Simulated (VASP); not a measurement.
# Si4Mo (I4/mmm) in VASP: single point with PBE

Aim: the single point of Si4Mo with PBE.

Everything below comes from runs of VASP 6.6.1. Logs are shortened: lines on timing, memory, paths and dates and some standing lists are left out, and cuts for length are marked.

### 1 The cell of the first run

Symmetry: I4/mmm, No. 139, tetragonal system. The conventional cell has a = 3.334 Å, b = 3.334 Å, c = 12.680 Å, α = 90.00°, β = 90.00°, γ = 90.00°. Si (site symmetry 4mm) has 6 Si at 2.44 to 2.75 Å and 4 Mo at 2.66 Å within 3.2 Å. Within 3.2 Å of Si (site symmetry 4mm) lie 9 Si at 2.44 to 2.75 Å and 1 Mo at 2.66 Å. Mo (site symmetry 4/mmm) has 10 Si at 2.66 Å and 4 Mo at 3.33 Å within 3.5 Å.

The cell was generated, and may not be a known phase.

### 2 Single point, PBE

File INCAR:

```
ALGO = Normal
EDIFF = 1E-6
ENCUT = 500
GGA = PE
GGA_COMPAT = F
ISIF = 2
ISMEAR = 0
LASPH = T
LCHARG = F
LREAL = F
LWAVE = F
NBANDS = 23
NELM = 120
PREC = Accurate
SIGMA = 0.1
```

File KPOINTS:

```
k-points
0
Gamma
  8 8 8
```

File POSCAR:

```
Si4Mo
1.0
   -1.6669347290      1.6669347290      6.3399558437
    1.6669347290     -1.6669347290      6.3399558437
    1.6669347290      1.6669347290     -6.3399558437
Si Mo
4 1
Direct
    0.4019796133      0.4019796133      0.0000000000
    0.7901897064      0.7901897064      0.0000000000
    0.2098102936      0.2098102936      0.0000000000
    0.5980203867      0.5980203867      0.0000000000
    0.0000000000      0.0000000000      0.0000000000
```

Potentials or basis: VASP PAW PBE potentials, release 64 (Si, Mo_sv).

Command:

```
$ cat potpaw_PBE.64/Si/POTCAR potpaw_PBE.64/Mo_sv/POTCAR > POTCAR
$ mpirun -np 1 vasp_std > vasp.out
```

OUTCAR:

```text
EDIFF = 1E-6
   ENCUT = 500
   GGA = PE
   ISIF = 2
   ISMEAR = 0
   LASPH = T
   LREAL = F
   NELM = 120
   PREC = Accurate

 ion  position               nearest neighbor table
   1  0.402  0.402  0.000-   3 2.44   4 2.49   5 2.66   5 2.66   5 2.66   5 2.66   2 2.75   2 2.75
                             2 2.75   2 2.75
   2  0.790  0.790  0.000-   4 2.44   3 2.57   3 2.57   3 2.57   3 2.57   5 2.66   1 2.75   1 2.75
                             1 2.75   1 2.75
   3  0.210  0.210  0.000-   1 2.44   2 2.57   2 2.57   2 2.57   2 2.57   5 2.66   4 2.75   4 2.75
                             4 2.75   4 2.75
   4  0.598  0.598  0.000-   2 2.44   1 2.49   5 2.66   5 2.66   5 2.66   5 2.66   3 2.75   3 2.75
                             3 2.75   3 2.75
   5  0.000  0.000  0.000-   2 2.66   3 2.66   4 2.66   1 2.66   4 2.66   4 2.66   4 2.66   1 2.66
                             1 2.66   1 2.66

  LATTYP: Found a body centered tetragonal cell.
 ALAT       =     3.3338694580
 C/A-ratio  =     3.8033617834

  Lattice vectors:

 A1 = (  -1.6669347290,   1.6669347290,   6.3399558437)
 A2 = (   1.6669347290,  -1.6669347290,   6.3399558437)
 A3 = (   1.6669347290,   1.6669347290,  -6.3399558437)

Analysis of symmetry for initial positions (statically):
=====================================================================
 Subroutine PRICEL returns:
 Original cell was already a primitive cell.

 Routine SETGRP: Setting up the symmetry group for a
 body centered tetragonal supercell.

 Subroutine GETGRP returns: Found 16 space group operations
 (whereof 16 operations were pure point group operations)
 out of a pool of 16 trial point group operations.

The static configuration has the point symmetry D_4h.

Analysis of symmetry for dynamics (positions and initial velocities):
=====================================================================
 Subroutine PRICEL returns:
 Original cell was already a primitive cell.

 Routine SETGRP: Setting up the symmetry group for a
 body centered tetragonal supercell.

 Subroutine GETGRP returns: Found 16 space group operations
 (whereof 16 operations were pure point group operations)
 out of a pool of 16 trial point group operations.

The dynamic configuration has the point symmetry D_4h.

 Subroutine INISYM returns: Found 16 space group operations
 (whereof 16 operations are pure point group operations),
 and found     1 'primitive' translations

----------------------------------------------------------------------------------------

                                     Primitive cell

  volume of cell :      70.4666

  direct lattice vectors                    reciprocal lattice vectors
    -1.666934729  1.666934729  6.339955844     0.000000000  0.299951757  0.078864903
     1.666934729 -1.666934729  6.339955844     0.299951757  0.000000000  0.078864903
     1.666934729  1.666934729 -6.339955844     0.299951757  0.299951757  0.000000000

  length of vectors
     6.764050775  6.764050775  6.764050775     0.310146303  0.310146303  0.424195842

  position of ions in fractional coordinates (direct lattice)
     0.401979613  0.401979613  0.000000000
     0.790189706  0.790189706  0.000000000
     0.209810294  0.209810294  0.000000000
     0.598020387  0.598020387  0.000000000
     0.000000000  0.000000000  0.000000000

  ion indices of the primitive-cell ions
   primitive index   ion index
                 1           1
                 2           2
                 3           3
                 4           4
                 5           5

----------------------------------------------------------------------------------------

 KPOINTS: k-points

Automatic generation of k-mesh.
 Grid dimensions read from file:
 generate k-points for:    8    8    8

 Generating k-lattice:

  Cartesian coordinates                     Fractional coordinates (reciprocal lattice)
     0.000000000  0.037493970  0.009858113     0.125000000  0.000000000  0.000000000
     0.037493970  0.000000000  0.009858113     0.000000000  0.125000000  0.000000000
     0.037493970  0.037493970  0.000000000     0.000000000  0.000000000  0.125000000

  Length of vectors
     0.038768288  0.038768288  0.053024480

  Shift w.r.t. Gamma in fractional coordinates (k-lattice)
     0.000000000  0.000000000  0.000000000

 Subroutine IBZKPT returns following result:
 ===========================================

 Found     59 irreducible k-points:

 Following reciprocal coordinates:
            Coordinates               Weight
  0.000000  0.000000  0.000000      1.000000
  0.125000  0.000000  0.000000      8.000000
  0.250000  0.000000  0.000000      8.000000
  0.375000  0.000000 -0.000000      8.000000
  0.500000  0.000000  0.000000      4.000000
  0.125000  0.125000  0.000000      8.000000
[... 16 lines left out ...]
  0.250000  0.125000  0.125000     16.000000
  0.375000  0.125000  0.125000      8.000000
 [... further k-points ...]
   k-points           NKPTS =     59   k-points in BZ     NKDIM =     59   number of bands    NBANDS=     23
   number of dos      NEDOS =    301   number of ions     NIONS =      5
   total plane-waves  NPLWV = 125000
   dimension x,y,z NGX =    50 NGY =   50 NGZ =   50
   dimension x,y,z NGXF=   100 NGYF=  100 NGZF=  100
   ions per type =               4   1
   NGX,Y,Z   is equivalent  to a cutoff of  12.29, 12.29, 12.29 a.u.
   NGXF,Y,Z  is equivalent  to a cutoff of  24.58, 24.58, 24.58 a.u.
 SYSTEM =  unknown system
   PREC   = accura    normal or accurate (medium, high low for compatibility)
   ISTART =      0    job   : 0-new  1-cont  2-samecut
   ICHARG =      2    charge: 1-file 2-atom 10-const
   ISPIN  =      1    spin polarized calculation?
   LNONCOLLINEAR =      F non collinear calculations
   LSORBIT =      F    spin-orbit coupling
   LASPH  =      T    aspherical Exc in radial PAW
   ENCUT  =  500.0 eV  36.75 Ry    6.06 a.u.  12.33 12.33 12.33*2*pi/ulx,y,z
   NELM   =    120;   NELMIN=  2; NELMDL= -5     # of ELM steps
   EDIFF  = 0.1E-05   stopping-criterion for ELM
   LREAL  =      F    real-space projection
   EDIFFG = 0.1E-04   stopping-criterion for IOM
   NSW    =      0    number of steps for IOM
   IBRION =     -1    ionic relax: 0-MD 1-quasi-New 2-CG
   NFREE  =      0    steps in history (QN), initial steepest desc. (CG)
   ISIF   =      2    stress and relaxation
   ISYM   =      2    0-nonsym 1-usesym 2-fastsym
   POTIM  = 0.5000    time-step for ionic-motion
   TEBEG  =    0.0;   TEEND  =   0.0 temperature during run
   PSTRESS=    0.0 pullay stress
   NELECT =      30.0000    total number of electrons
   NUPDOWN=      -1.0000    fix difference up-down
   EMIN   =  10.00;   EMAX   =-10.00  energy-range for DOS
   EFERMI =   0.00;   METHOD = LEGACY
   ISMEAR =     0;   SIGMA  =   0.10  broadening in eV -4-tet -1-fermi 0-gaus
   EFERMI_NEDOS =   21; number of points for ismear=-14 and -15
   IALGO  =     38    algorithm
   IMIX   =      4    mixing-type and parameters
     AMIX     =   0.40;   BMIX     =  1.00
     AMIX_MAG =   1.60;   BMIX_MAG =  1.00
  volume/ion in A,a.u.               =      14.09        95.11
  Fermi-wavevector in a.u.,A,eV,Ry     =   1.231556  2.327303 20.636362  1.516730
  Thomas-Fermi vector in A             =   2.366361
   LORBIT       =      0    0 simple, 1 ext, 2 COOP (PROOUT), +10 PAW based schemes
   GGA     = PE    functional components
   LHFCALC =     F    Hartree Fock is set to
   AEXX    =    0.0000 exact exchange contribution
   IVDW    =     0    specifies the selected vdW correction
   LEPSILON=     F    determine dielectric tensor
   LRPA    =     F    only Hartree local field effects (RPA)
 non-spin polarized calculation
 Gauss-broadening in eV      SIGMA  =   0.10
  energy-cutoff  :      500.00
  volume of cell :       70.47
 maximum number of plane-waves:      1812
 NGX is ok and might be reduce to    50
   NGX = 25   NGY = 25   NGZ = 25

 number of electron      30.0000001 magnetization

 Free energy of the ion-electron system (eV)
  ---------------------------------------------------
  ext. energy  EPLUGINS =         0.00000000
  ---------------------------------------------------
  free energy    TOTEN  =       -32.35622619 eV

  energy without entropy =      -32.34895542  energy(sigma->0) =      -32.35259080

 E-fermi :  11.5135     XC(G=0): -11.8128

 val. band max:       11.4907996924   @ k =  -0.3750   0.2500   0.0000
 cond. band min:      11.5333354108   @ k =   0.1250   0.1250   0.0000
 fundamental gap:      0.0425357185
 Fermi energy:        11.5135216986

 k-point     1 :       0.0000    0.0000    0.0000
  band No.  band energies     occupation
      1     -49.8168      2.00000
      2     -23.9509      2.00000
      3     -23.9017      2.00000
      4     -23.9017      2.00000
      5      -2.9249      2.00000
      6       1.1141      2.00000
[... 15 lines left out ...]
     22      17.3792      0.00000
     23      17.3792      0.00000

 k-point     2 :       0.1250    0.0000    0.0000
  band No.  band energies     occupation
      1     -49.8153      2.00000
      2     -23.9481      2.00000
      3     -23.9263      2.00000
      4     -23.8993      2.00000
      5      -2.7071      2.00000
      6       0.9631      2.00000
[... 15 lines left out ...]
     22      16.7010      0.00000
     23      17.5133      0.00000

 k-point     3 :       0.2500    0.0000    0.0000
  band No.  band energies     occupation
      1     -49.8116      2.00000
      2     -23.9854      2.00000
      3     -23.9412      2.00000
      4     -23.8935      2.00000
      5      -2.0635      2.00000
      6       1.1418      2.00000
[... 15 lines left out ...]
     22      16.0671      0.00000
     23      17.0267      0.00000

 k-point     4 :       0.3750    0.0000   -0.0000
  band No.  band energies     occupation
      1     -49.8079      2.00000
      2     -24.0438      2.00000
      3     -23.9344      2.00000
      4     -23.8877      2.00000
      5      -1.0227      2.00000
      6       1.4727      2.00000
[... 15 lines left out ...]
     22      16.1360      0.00000
     23      16.6058      0.00000

 k-point     5 :       0.5000    0.0000    0.0000
  band No.  band energies     occupation
      1     -49.8064      2.00000
      2     -24.0678      2.00000
      3     -23.9315      2.00000
      4     -23.8852      2.00000
      5       0.3076      2.00000
      6       0.4011      2.00000
[... 15 lines left out ...]
     22      15.6534      0.00000
     23      15.9099      0.00000

 k-point     6 :       0.1250    0.1250    0.0000
  band No.  band energies     occupation
      1     -49.8138      2.00000
      2     -23.9453      2.00000
      3     -23.9250      2.00000
      4     -23.9224      2.00000
      5      -2.4705      2.00000
      6       0.7891      2.00000
[... 15 lines left out ...]
     22      16.1403      0.00000
     23      16.4811      0.00000

 k-point     7 :       0.2500    0.1250   -0.0000
  band No.  band energies     occupation
      1     -49.8101      2.00000
      2     -23.9823      2.00000
      3     -23.9386      2.00000
      4     -23.9174      2.00000
      5      -1.8171      2.00000
      6       1.0001      2.00000
[... 353 lines left out ...]
     22      16.3004      0.00000
     23      17.0752      0.00000

 k-point    21 :       0.5000    0.5000    0.0000
  band No.  band energies     occupation
      1     -49.7963      2.00000
      2     -24.0423      2.00000
      3     -24.0423      2.00000
      4     -23.9143      2.00000
      5       1.5710      2.00000
      6       3.0912      2.00000
[... 15 lines left out ...]
     22      15.7587      0.00000
     23      17.0329      0.00000

 k-point    22 :       0.1250    0.1250    0.1250
  band No.  band energies     occupation
      1     -49.8065      2.00000
      2     -23.9774      2.00000
      3     -23.9723      2.00000
      4     -23.9321      2.00000
      5      -1.2770      2.00000
      6       1.7599      2.00000
[... 15 lines left out ...]
     22      16.1140      0.00000
     23      16.9145      0.00000

 k-point    23 :       0.2500    0.1250    0.1250
  band No.  band energies     occupation
      1     -49.8029      2.00000
      2     -24.0317      2.00000
      3     -23.9673      2.00000
      4     -23.9256      2.00000
      5      -0.2803      2.00000
      6       1.9545      2.00000
[... 15 lines left out ...]
     22      16.4087      0.00000
     23      17.6166      0.00000

 k-point    24 :       0.3750    0.1250    0.1250
  band No.  band energies     occupation
      1     -49.8014      2.00000
      2     -24.0551      2.00000
      3     -23.9643      2.00000
      4     -23.9229      2.00000
      5       0.8785      2.00000
      6       1.1779      2.00000
[... 15 lines left out ...]
     22      16.6902      0.00000
     23      17.5141      0.00000

 [... further k-points ...]

------------------------ aborting loop because EDIFF is reached ----------------------------------------

  FORCE on cell =-STRESS in cart. coord.  units (eV):
  Direction    XX          YY          ZZ          XY          YZ          ZX
  --------------------------------------------------------------------------------------
  -------------------------------------------------------------------------------------
  Total       -0.1136070     -0.1136070     -0.5883840      0.0000000      0.0000000     -0.0000000
  in kB       -2.5830457     -2.5830457    -13.3779023      0.0000000      0.0000000     -0.0000000
  external PRESSURE =      -6.1813312 kB  Pullay stress =       0.0000000 kB

 VOLUME and BASIS-vectors are now :
 -----------------------------------------------------------------------------
  energy-cutoff  :      500.00
  volume of cell :       70.47
      direct lattice vectors                 reciprocal lattice vectors
    -1.666934729  1.666934729  6.339955844     0.000000000  0.299951757  0.078864903
     1.666934729 -1.666934729  6.339955844     0.299951757  0.000000000  0.078864903
     1.666934729  1.666934729 -6.339955844     0.299951757  0.299951757  0.000000000

 POSITION                                       TOTAL-FORCE (eV/Angst)
 -----------------------------------------------------------------------------------
      0.00000      0.00000      5.09707         0.000000      0.000000     -0.087766
      0.00000      0.00000     10.01954        -0.000000     -0.000000     -0.086346
      0.00000      0.00000      2.66038        -0.000000     -0.000000      0.086346
      0.00000      0.00000      7.58285        -0.000000     -0.000000      0.087766
      0.00000      0.00000      0.00000         0.000000      0.000000     -0.000000
 -----------------------------------------------------------------------------------
    total drift:                                0.000000     -0.000000      0.000000

  FREE ENERGIE OF THE ION-ELECTRON SYSTEM (eV)
  ---------------------------------------------------
  free  energy   TOTEN  =       -32.3562261903 eV

  energy  without entropy=      -32.3489554153  energy(sigma->0) =      -32.35259080
```

Run time: 4.9 min. Hardware: 1 thread of Intel Xeon 8481C, shared host; peak memory 0.39 GiB.

What came out:

| Item | Value |
| --- | --- |
| Free energy | -32.3562 eV |
| Pressure | -0.6 GPa |
| Largest force | 0.088 eV/Å |
| Band gap on the k mesh | zero (bands 15 and 16 overlap by 2.15 eV) |

Forces in eV/Å, atoms in the order of the input:
```
Si   0.000  0.000 -0.088
Si   0.000  0.000 -0.086
Si   0.000  0.000  0.086
Si   0.000  0.000  0.088
Mo   0.000  0.000  0.000
```

Stress tensor (GPa, compression positive):
```
-0.26  0.00  0.00
 0.00 -0.26  0.00
 0.00  0.00 -1.34
```

The gap in the log of VASP goes by the Fermi energy; the results here count the filled bands.